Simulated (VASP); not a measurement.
# SrTiO3 (Pm-3m) in VASP: single point with PBEsol

Aim: the single point of SrTiO3 with PBEsol.

All numbers are computed with VASP 6.6.1; they aren't measurements. Logs are shortened: lines on timing, memory, paths and dates and some standing lists are left out, and cuts for length are marked.

## Step 1: The cell of the first run

The structure is cubic, space group Pm-3m (No. 221). The conventional cell has a = 3.891 Å, b = 3.891 Å, c = 3.891 Å, α = 90.00°, β = 90.00°, γ = 90.00°. Within 3.6 Å of Sr (site symmetry m-3m) lie 12 O at 2.75 Å and 8 Ti at 3.37 Å. Within 2.6 Å of O (site symmetry 4/mmm) lie 2 Ti at 1.95 Å. Within 2.6 Å of Ti (site symmetry m-3m) lie 6 O at 1.95 Å.

## Step 2: Single point, PBEsol

Input file INCAR:

```
SYSTEM = SrTiO3
PREC = Accurate
ENCUT = 600
EDIFF = 1E-6
ISMEAR = 0
SIGMA = 0.1
LREAL = .FALSE.
LASPH = .TRUE.
NELM = 120
ALGO = Normal
ISIF = 2
LWAVE = .FALSE.
LCHARG = .TRUE.
GGA = PS
LELF = .TRUE.
LVHAR = .TRUE.
NBANDS = 28
GGA_COMPAT = .FALSE.
```

Input file KPOINTS:

```
Automatic mesh
0
G
  6 6 6
  0 0 0
```

Input file POSCAR:

```
SrTiO3
1.0
    3.8914158856      0.0000000000      0.0000000000
    0.0000000000      3.8914158856      0.0000000000
    0.0000000000      0.0000000000      3.8914158856
Sr O Ti
1 3 1
Direct
    0.0000000000      0.0000000000      0.0000000000
    0.5000000000      0.5000000000      0.0000000000
    0.0000000000      0.5000000000      0.5000000000
    0.5000000000      0.0000000000      0.5000000000
    0.5000000000      0.5000000000      0.5000000000
```

Potentials or basis: VASP PAW PBE potentials, release 64 (Sr_sv, O, Ti_sv).

Launch:

```
> cat potpaw_PBE.64/Sr_sv/POTCAR potpaw_PBE.64/O/POTCAR potpaw_PBE.64/Ti_sv/POTCAR > POTCAR
> mpirun -np 1 vasp_std > vasp.out
```

OUTCAR:

```text
SYSTEM = SrTiO3
   PREC = Accurate
   ENCUT = 600
   EDIFF = 1E-6
   ISMEAR = 0
   LREAL = .FALSE.
   LASPH = .TRUE.
   NELM = 120
   ISIF = 2
   GGA = PS

 ion  position               nearest neighbor table
   1  0.000  0.000  0.000-   2 2.75   3 2.75   4 2.75   3 2.75   4 2.75   2 2.75   3 2.75   3 2.75
                             2 2.75   4 2.75   4 2.75   2 2.75   5 3.37   5 3.37   5 3.37   5 3.37
   2  0.500  0.500  0.000-   5 1.95   5 1.95   1 2.75   1 2.75   1 2.75   1 2.75
   3  0.000  0.500  0.500-   5 1.95   5 1.95   1 2.75   1 2.75   1 2.75   1 2.75
   4  0.500  0.000  0.500-   5 1.95   5 1.95   1 2.75   1 2.75   1 2.75   1 2.75
   5  0.500  0.500  0.500-   2 1.95   3 1.95   4 1.95   2 1.95   4 1.95   3 1.95   1 3.37   1 3.37
                             1 3.37   1 3.37   1 3.37   1 3.37   1 3.37   1 3.37

  LATTYP: Found a simple cubic cell.
 ALAT       =     3.8914158856

  Lattice vectors:

 A1 = (   3.8914158856,   0.0000000000,   0.0000000000)
 A2 = (   0.0000000000,   3.8914158856,   0.0000000000)
 A3 = (   0.0000000000,   0.0000000000,   3.8914158856)

Analysis of symmetry for initial positions (statically):
=====================================================================
 Subroutine PRICEL returns:
 Original cell was already a primitive cell.

 Routine SETGRP: Setting up the symmetry group for a
 simple cubic supercell.

 Subroutine GETGRP returns: Found 48 space group operations
 (whereof 48 operations were pure point group operations)
 out of a pool of 48 trial point group operations.

The static configuration has the point symmetry O_h .

Analysis of symmetry for dynamics (positions and initial velocities):
=====================================================================
 Subroutine PRICEL returns:
 Original cell was already a primitive cell.

 Routine SETGRP: Setting up the symmetry group for a
 simple cubic supercell.

 Subroutine GETGRP returns: Found 48 space group operations
 (whereof 48 operations were pure point group operations)
 out of a pool of 48 trial point group operations.

The dynamic configuration has the point symmetry O_h .

 Subroutine INISYM returns: Found 48 space group operations
 (whereof 48 operations are pure point group operations),
 and found     1 'primitive' translations

----------------------------------------------------------------------------------------

                                     Primitive cell

  volume of cell :      58.9282

  direct lattice vectors                    reciprocal lattice vectors
     3.891415886  0.000000000  0.000000000     0.256975874  0.000000000  0.000000000
     0.000000000  3.891415886  0.000000000     0.000000000  0.256975874  0.000000000
     0.000000000  0.000000000  3.891415886     0.000000000  0.000000000  0.256975874

  length of vectors
     3.891415886  3.891415886  3.891415886     0.256975874  0.256975874  0.256975874

  position of ions in fractional coordinates (direct lattice)
     0.000000000  0.000000000  0.000000000
     0.500000000  0.500000000  0.000000000
     0.000000000  0.500000000  0.500000000
     0.500000000  0.000000000  0.500000000
     0.500000000  0.500000000  0.500000000

  ion indices of the primitive-cell ions
   primitive index   ion index
                 1           1
                 2           2
                 3           3
                 4           4
                 5           5

----------------------------------------------------------------------------------------

 KPOINTS: Automatic mesh

Automatic generation of k-mesh.
 Grid dimensions read from file:
 generate k-points for:    6    6    6

 Generating k-lattice:

  Cartesian coordinates                     Fractional coordinates (reciprocal lattice)
     0.042829312  0.000000000  0.000000000     0.166666667  0.000000000  0.000000000
     0.000000000  0.042829312  0.000000000     0.000000000  0.166666667  0.000000000
     0.000000000  0.000000000  0.042829312     0.000000000  0.000000000  0.166666667

  Length of vectors
     0.042829312  0.042829312  0.042829312

  Shift w.r.t. Gamma in fractional coordinates (k-lattice)
     0.000000000  0.000000000  0.000000000

 Subroutine IBZKPT returns following result:
 ===========================================

 Found     20 irreducible k-points:

 Following reciprocal coordinates:
            Coordinates               Weight
  0.000000  0.000000  0.000000      1.000000
  0.166667  0.000000  0.000000      6.000000
  0.333333  0.000000  0.000000      6.000000
  0.500000  0.000000  0.000000      3.000000
  0.166667  0.166667  0.000000     12.000000
  0.333333  0.166667  0.000000     24.000000
[... 12 lines left out ...]
  0.500000  0.500000  0.333333      6.000000
  0.500000  0.500000  0.500000      1.000000
   k-points           NKPTS =     20   k-points in BZ     NKDIM =     20   number of bands    NBANDS=     28
   number of dos      NEDOS =    301   number of ions     NIONS =      5
   total plane-waves  NPLWV =  32768
   dimension x,y,z NGX =    32 NGY =   32 NGZ =   32
   dimension x,y,z NGXF=    64 NGYF=   64 NGZF=   64
   ions per type =               1   3   1
   NGX,Y,Z   is equivalent  to a cutoff of  13.67, 13.67, 13.67 a.u.
   NGXF,Y,Z  is equivalent  to a cutoff of  27.34, 27.34, 27.34 a.u.
 SYSTEM =  SrTiO3
   PREC   = accura    normal or accurate (medium, high low for compatibility)
   ISTART =      0    job   : 0-new  1-cont  2-samecut
   ICHARG =      2    charge: 1-file 2-atom 10-const
   ISPIN  =      1    spin polarized calculation?
   LNONCOLLINEAR =      F non collinear calculations
   LSORBIT =      F    spin-orbit coupling
   LASPH  =      T    aspherical Exc in radial PAW
   ENCUT  =  600.0 eV  44.10 Ry    6.64 a.u.   7.77  7.77  7.77*2*pi/ulx,y,z
   NELM   =    120;   NELMIN=  2; NELMDL= -5     # of ELM steps
   EDIFF  = 0.1E-05   stopping-criterion for ELM
   LREAL  =      F    real-space projection
   EDIFFG = 0.1E-04   stopping-criterion for IOM
   NSW    =      0    number of steps for IOM
   IBRION =     -1    ionic relax: 0-MD 1-quasi-New 2-CG
   NFREE  =      0    steps in history (QN), initial steepest desc. (CG)
   ISIF   =      2    stress and relaxation
   ISYM   =      2    0-nonsym 1-usesym 2-fastsym
   POTIM  = 0.5000    time-step for ionic-motion
   TEBEG  =    0.0;   TEEND  =   0.0 temperature during run
   PSTRESS=    0.0 pullay stress
   NELECT =      40.0000    total number of electrons
   NUPDOWN=      -1.0000    fix difference up-down
   EMIN   =  10.00;   EMAX   =-10.00  energy-range for DOS
   EFERMI =   0.00;   METHOD = LEGACY
   ISMEAR =     0;   SIGMA  =   0.10  broadening in eV -4-tet -1-fermi 0-gaus
   EFERMI_NEDOS =   21; number of points for ismear=-14 and -15
   IALGO  =     38    algorithm
   IMIX   =      4    mixing-type and parameters
     AMIX     =   0.40;   BMIX     =  1.00
     AMIX_MAG =   1.60;   BMIX_MAG =  1.00
  volume/ion in A,a.u.               =      11.79        79.53
  Fermi-wavevector in a.u.,A,eV,Ry     =   1.438756  2.718855 28.164320  2.070019
  Thomas-Fermi vector in A             =   2.557688
   LORBIT       =      0    0 simple, 1 ext, 2 COOP (PROOUT), +10 PAW based schemes
   GGA     = PS    functional components
   LHFCALC =     F    Hartree Fock is set to
   AEXX    =    0.0000 exact exchange contribution
   IVDW    =     0    specifies the selected vdW correction
   LEPSILON=     F    determine dielectric tensor
   LRPA    =     F    only Hartree local field effects (RPA)
 non-spin polarized calculation
 Gauss-broadening in eV      SIGMA  =   0.10
  energy-cutoff  :      600.00
  volume of cell :       58.93
 maximum number of plane-waves:      1984
 NGX is ok and might be reduce to    32
   NGX = 15   NGY = 15   NGZ = 15

 number of electron      39.9999983 magnetization

 Free energy of the ion-electron system (eV)
  ---------------------------------------------------
  ext. energy  EPLUGINS =         0.00000000
  ---------------------------------------------------
  free energy    TOTEN  =       -42.02102761 eV

  energy without entropy =      -42.02102761  energy(sigma->0) =      -42.02102761

 E-fermi :   4.7250     XC(G=0): -11.5953

 val. band max:        4.1105163925   @ k =   0.5000   0.5000   0.5000
 cond. band min:       5.9296058661   @ k =   0.0000   0.0000   0.0000
 fundamental gap:      1.8190894736
 Fermi energy:         4.7249657729

 k-point     1 :       0.0000    0.0000    0.0000
  band No.  band energies     occupation
      1     -52.0480      2.00000
      2     -28.5026      2.00000
      3     -28.4175      2.00000
      4     -28.4175      2.00000
      5     -28.4175      2.00000
      6     -13.2876      2.00000
[... 20 lines left out ...]
     27       9.3997      0.00000
     28      10.2228      0.00000

 k-point     2 :       0.1667    0.0000    0.0000
  band No.  band energies     occupation
      1     -52.0476      2.00000
      2     -28.5347      2.00000
      3     -28.4167      2.00000
      4     -28.4167      2.00000
      5     -28.3981      2.00000
      6     -13.3076      2.00000
[... 20 lines left out ...]
     27       9.8885      0.00000
     28      10.8855      0.00000

 k-point     3 :       0.3333    0.0000    0.0000
  band No.  band energies     occupation
      1     -52.0468      2.00000
      2     -28.5851      2.00000
      3     -28.4151      2.00000
      4     -28.4151      2.00000
      5     -28.3727      2.00000
      6     -13.4384      2.00000
[... 20 lines left out ...]
     27      10.9047      0.00000
     28      12.2118      0.00000

 k-point     4 :       0.5000    0.0000    0.0000
  band No.  band energies     occupation
      1     -52.0464      2.00000
      2     -28.6077      2.00000
      3     -28.4143      2.00000
      4     -28.4143      2.00000
      5     -28.3624      2.00000
      6     -13.5240      2.00000
[... 454 lines left out ...]
     27      12.0058      0.00000
     28      12.3708      0.00000

 k-point    19 :       0.5000    0.5000    0.3333
  band No.  band energies     occupation
      1     -52.0435      2.00000
      2     -28.4888      2.00000
      3     -28.4888      2.00000
      4     -28.4688      2.00000
      5     -28.4410      2.00000
      6     -12.0860      2.00000
[... 20 lines left out ...]
     27      12.0866      0.00000
     28      12.6567      0.00000

 k-point    20 :       0.5000    0.5000    0.5000
  band No.  band energies     occupation
      1     -52.0430      2.00000
      2     -28.4878      2.00000
      3     -28.4878      2.00000
      4     -28.4878      2.00000
      5     -28.4359      2.00000
      6     -11.8890      2.00000
[... 20 lines left out ...]
     27      12.6568      0.00000
     28      12.6568      0.00000

------------------------ aborting loop because EDIFF is reached ----------------------------------------

  FORCE on cell =-STRESS in cart. coord.  units (eV):
  Direction    XX          YY          ZZ          XY          YZ          ZX
  --------------------------------------------------------------------------------------
  -------------------------------------------------------------------------------------
  Total        0.1704699      0.1704699      0.1704699     -0.0000000     -0.0000000      0.0000000
  in kB        4.6348464      4.6348464      4.6348464     -0.0000000     -0.0000000      0.0000000
  external PRESSURE =       4.6348464 kB  Pullay stress =       0.0000000 kB

 VOLUME and BASIS-vectors are now :
 -----------------------------------------------------------------------------
  energy-cutoff  :      600.00
  volume of cell :       58.93
      direct lattice vectors                 reciprocal lattice vectors
     3.891415886  0.000000000  0.000000000     0.256975874  0.000000000  0.000000000
     0.000000000  3.891415886  0.000000000     0.000000000  0.256975874  0.000000000
     0.000000000  0.000000000  3.891415886     0.000000000  0.000000000  0.256975874

 POSITION                                       TOTAL-FORCE (eV/Angst)
 -----------------------------------------------------------------------------------
      0.00000      0.00000      0.00000         0.000000      0.000000      0.000000
      1.94571      1.94571      0.00000         0.000000      0.000000      0.000000
      0.00000      1.94571      1.94571         0.000000      0.000000      0.000000
      1.94571      0.00000      1.94571         0.000000      0.000000      0.000000
      1.94571      1.94571      1.94571         0.000000      0.000000      0.000000
 -----------------------------------------------------------------------------------
    total drift:                                0.000000     -0.000000     -0.000000

  FREE ENERGIE OF THE ION-ELECTRON SYSTEM (eV)
  ---------------------------------------------------
  free  energy   TOTEN  =       -42.0210276053 eV

  energy  without entropy=      -42.0210276053  energy(sigma->0) =      -42.02102761
```

It took 59 s on 1 thread of Intel Xeon 8481C, shared host; peak memory 0.2 GiB.

Results:

- Free energy: -42.0210 eV
- Pressure: 0.5 GPa
- Band gap on the k mesh: 1.82 eV (least direct gap 2.17 eV)

Levels at points of the mesh, in eV from the valence-band top:
```
           k point  band 16  band 17  band 18  band 19  band 20  band 21  band 22  band 23  band 24  band 25
(0.00, 0.00, 0.00)    -1.20    -1.20    -0.35    -0.35    -0.35     1.82     1.82     1.82     4.41     4.41
(0.50, 0.00, 0.00)    -2.42    -2.42    -2.07    -0.74    -0.74     2.00     3.83     3.83     4.43     6.65
(0.50, 0.50, 0.00)    -2.95    -1.74    -1.60    -1.60    -0.10     3.84     3.84     4.29     5.41     7.90
(0.50, 0.50, 0.50)    -3.81    -3.81     0.00     0.00     0.00     4.53     4.53     4.53     6.90     6.90
```

Caveat: the PAW data sets were made with another functional, which shifts forces and pressure a little. A k mesh can miss the band edges.
